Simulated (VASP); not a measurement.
**Li16NO7 (a cell with a defect): electric field gradients with PBE**

Li16NO7 (a cell with a defect):

```
Li N O
1.0
     0.00000    4.65371    4.65371
     4.65371    0.00000    4.65371
     4.65371    4.65371    0.00000
Li N O
16 1 7
Direct
  0.37500 0.37500 0.37500
  0.37500 0.37500 0.87500
  0.37500 0.87500 0.37500
  0.37500 0.87500 0.87500
  0.87500 0.37500 0.37500
  0.87500 0.37500 0.87500
  0.87500 0.87500 0.37500
  0.87500 0.87500 0.87500
  0.12500 0.12500 0.12500
  0.12500 0.12500 0.62500
  0.12500 0.62500 0.12500
  0.12500 0.62500 0.62500
  0.62500 0.12500 0.12500
  0.62500 0.12500 0.62500
  0.62500 0.62500 0.12500
  0.62500 0.62500 0.62500
  0.00000 0.00000 0.00000
  0.00000 0.00000 0.50000
  0.00000 0.50000 0.00000
  0.00000 0.50000 0.50000
  0.50000 0.00000 0.00000
  0.50000 0.00000 0.50000
  0.50000 0.50000 0.00000
  0.50000 0.50000 0.50000
```

```yaml
Program: VASP 6.6.1
Task: electric field gradients
Functional: PBE
Potentials_or_basis: VASP PAW PBE potentials, release 64 (Li_sv, N, O)
Cutoff: 650 eV
k_mesh: 4 × 4 × 4
Occupations: fermi-dirac, width 0.01 eV
Spin: no spin polarisation
Dipole_correction: no
Charge: -1
Further_INCAR_settings: ALGO = Normal; EDIFF = 1e-08; NBANDS = 66; NELECT = 96.0
```

| Property | Result |
| --- | --- |
| Largest force | 0.473 eV/Å |
| Largest electric field gradient by atom | Li +0.3, -1.3 (each value once); N +0.0; O -15.3, +0.0 (each value once) V/Å² |

Forces in eV/Å, atoms in the order of the input:
```
Li  -0.064 -0.064 -0.064
Li   0.064  0.064 -0.064
Li   0.064 -0.064  0.064
Li   0.273 -0.273 -0.273
Li  -0.064  0.064  0.064
Li  -0.273  0.273 -0.273
Li  -0.273 -0.273  0.273
Li   0.273  0.273  0.273
Li  -0.273 -0.273 -0.273
Li   0.273  0.273 -0.273
Li   0.273 -0.273  0.273
Li   0.064 -0.064 -0.064
Li  -0.273  0.273  0.273
Li  -0.064  0.064 -0.064
Li  -0.064 -0.064  0.064
Li   0.064  0.064  0.064
N    0.000  0.000  0.000
O    0.000  0.000  0.000
O    0.000  0.000  0.000
O    0.000  0.000  0.000
O    0.000  0.000  0.000
O    0.000  0.000  0.000
O    0.000  0.000  0.000
O    0.000  0.000  0.000
```

Levels at points of the mesh, in eV from the Fermi level:
```
           k point  band 45  band 46  band 47  band 48  band 49  band 50  band 51  band 52
(0.00, 0.00, 0.00)    -2.82    -0.38    -0.38    -0.38     2.20     2.40     2.40     2.88
(0.50, 0.00, 0.00)    -2.89    -0.92    -0.54    -0.54     3.92     3.92     4.31     4.36
(0.50, 0.50, 0.00)    -3.01    -0.99    -0.65    -0.65     3.40     3.63     4.55     4.88
```

Electric field gradients, principal values (V/Å²):
| atom | least | middle | greatest (by size) |
| --- | --- | --- | --- |
| 1 Li | -0.143 | -0.143 | 0.285 |
| 2 Li | -0.143 | -0.143 | 0.285 |
| 3 Li | -0.143 | -0.143 | 0.285 |
| 4 Li | 0.629 | 0.630 | -1.259 |
| 5 Li | -0.143 | -0.143 | 0.285 |
| 6 Li | 0.629 | 0.630 | -1.259 |
| 7 Li | 0.629 | 0.630 | -1.259 |
| 8 Li | 0.630 | 0.630 | -1.259 |
| 9 Li | 0.630 | 0.630 | -1.259 |
| 10 Li | 0.629 | 0.630 | -1.259 |
| 11 Li | 0.629 | 0.630 | -1.259 |
| 12 Li | -0.143 | -0.143 | 0.285 |
| 13 Li | 0.629 | 0.630 | -1.259 |
| 14 Li | -0.143 | -0.143 | 0.285 |
| 15 Li | -0.143 | -0.143 | 0.285 |
| 16 Li | -0.143 | -0.143 | 0.285 |
| 17 N | 0.000 | 0.000 | 0.000 |
| 18 O | 6.813 | 8.521 | -15.334 |
| 19 O | 6.813 | 8.521 | -15.334 |
| 20 O | 6.815 | 8.521 | -15.337 |
| 21 O | 6.813 | 8.521 | -15.334 |
| 22 O | 6.815 | 8.521 | -15.337 |
| 23 O | 6.815 | 8.521 | -15.337 |
| 24 O | -0.001 | -0.001 | 0.002 |

Run time: 4.9 min on 1 thread of AMD EPYC (Zen 3), on a shared host, peak memory 0.45 GiB.

Caveat: the cell carries a net charge on a neutralising background, which shifts energy and pressure; the cell is charged against a uniform background, so pressure and absolute levels hang on convention; without QUAD_EFG the Cq values of the log hold for a quadrupole moment of 1 mb, not for the nuclei.
